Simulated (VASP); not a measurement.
Write the native input for VASP 6.6.1 that does the following.

* Task: single point
* Functional: PBE
* Potentials or basis: VASP PAW PBE potentials, release 64 (Ba_sv, Hf_pv, O)
* Cutoff: 520 eV
* k mesh: 6 × 6 × 2
* Occupations: gaussian, width 0.1 eV
* Spin: no spin polarisation
* Dipole correction: no
* Further INCAR settings: ALGO = Normal; EDIFF = 1e-06; NBANDS = 36

The structure of Ba2HfO4 lies in POSCAR:

```
Ba2HfO4
1.0
    4.0808966000      0.0000000000      0.0000000000
   -2.0404483000      3.5341601200      0.0000000000
    0.0000000000      0.0000000000     10.1417362200
Ba Hf O
2 1 4
Direct
    0.0000000000      0.0000000000      0.1161845000
    0.0000000000      0.0000000000      0.8198254200
    0.0000000000      0.0000000000      0.5710580800
    0.3333333300      0.6666666700      0.5674140800
    0.6666666700      0.3333333300      0.5674140800
    0.3333333300      0.6666666700      0.4277320300
    0.6666666700      0.3333333300      0.4277320300
```

One way to write it, as run:

INCAR

```
PREC     = Accurate       # precision mode
ENCUT    = 520            # plane-wave cutoff, eV
EDIFF    = 1E-6           # SCF threshold, eV
ISMEAR   = 0              # smearing method
SIGMA    = 0.1            # smearing width, eV
LREAL    = F              # projectors in reciprocal space
LASPH    = T              # aspherical terms in the spheres
NELM     = 60             # most SCF steps
ALGO     = Normal         # electronic algorithm
ISIF     = 2              # what is computed and relaxed
LWAVE    = F              # write WAVECAR
LCHARG   = F              # write CHGCAR
GGA      = PE             # functional
NBANDS   = 36             # bands
```

KPOINTS

```
Automatic mesh
0
Gamma
  6 6 2
```

Potentials or basis: VASP PAW PBE potentials, release 64 (Ba_sv, Hf_pv, O).

Command:

```bash
$ cat potpaw_PBE.64/Ba_sv/POTCAR potpaw_PBE.64/Hf_pv/POTCAR potpaw_PBE.64/O/POTCAR > POTCAR
$ mpirun -np 1 vasp_std > vasp.out
```

Results of the run:

The pressure is 4.4 GPa, the largest force is 6.656 eV/Å and the band gap on the k mesh is zero (band 27 reaches 3.83 eV, above the bottom of band 28 at 3.50 eV).

Caveat: spin-orbit coupling is left out, which moves the levels of the heavy elements; forces of over 1 eV/Å act on the atoms, so gaps and moduli don't describe the material at rest.

It took 86 s on 1 thread of Intel(R) Xeon(R) Platinum 8259CL CPU @ 2.50GHz (Skylake/Cascade Lake), with other jobs on the host, peak memory 0.29 GiB.
